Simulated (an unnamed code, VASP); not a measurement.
**Two plane-wave programs on BN**

```
B N
1.0
     0.00000    1.81300    1.81300
     1.81300    0.00000    1.81300
     1.81300    1.81300    0.00000
B N
1 1
Direct
  0.99512 0.00488 0.00000
  0.75000 0.75000 0.75000
```

Change from the starting cell: all B atoms moved +0.013 Å, as atom 1 along Cartesian [1 -1 0].

Alike in both runs: task single point; functional r2SCAN; k mesh 12 × 12 × 12; occupations gaussian, width 0.05 eV; no spin polarisation.

|  | VASP | unnamed code |
| --- | --- | --- |
| version | VASP 6.6.1 | unnamed code |
| potentials or method | VASP PAW PBE potentials, release 64 (B_h, N_h) | scalar-relativistic, plane waves, PAW |
| plane-wave cutoff (eV) | 1460 | 500 |
| valence electrons in the cell | 8 | 8 |

The unnamed code gave:

```
gap on the k mesh at the Fermi level (eV)                     : 4.87
least direct gap on the mesh (eV)                             : 9.32
pressure (GPa)                                                : -5.1
traceless stress, the component that is largest in VASP (GPa) : -0.05
rms of the force components (eV/Å)                            : 0.171
```

Problem. Estimate VASP's values.

Solution. gap on the k mesh at the Fermi level (eV): 4.86; least direct gap on the mesh (eV): 9.30; pressure (GPa): -5.6; traceless stress, the component that is largest in VASP (GPa): -0.05; rms of the force components (eV/Å): 0.171.

VASP's potentials were made for PBE, not for r2SCAN. Atom by atom the forces differ by 0.001 eV/Å (rms over components).

How long it took:

|  | VASP | unnamed code |
| --- | --- | --- |
| wall time | not given | 20 s |
| run on | 1 core | 1 thread |
| processor | Intel Xeon Platinum 8488C (Sapphire Rapids) | Intel Xeon at 2.5 GHz (Skylake/Cascade Lake) |
| launch command | `mpirun -np 1 vasp_std > vasp.out` | `dft run input.yaml --threads 1 --pin off --max-ram 2560MiB --backend cpu --events-out ev --progress --plain --runs-dir out` |

Each time is that of a single run on a shared host, so it is rough. A time includes anything else that the run computed. The unnamed code was a development build. These times show the scale of the cost.
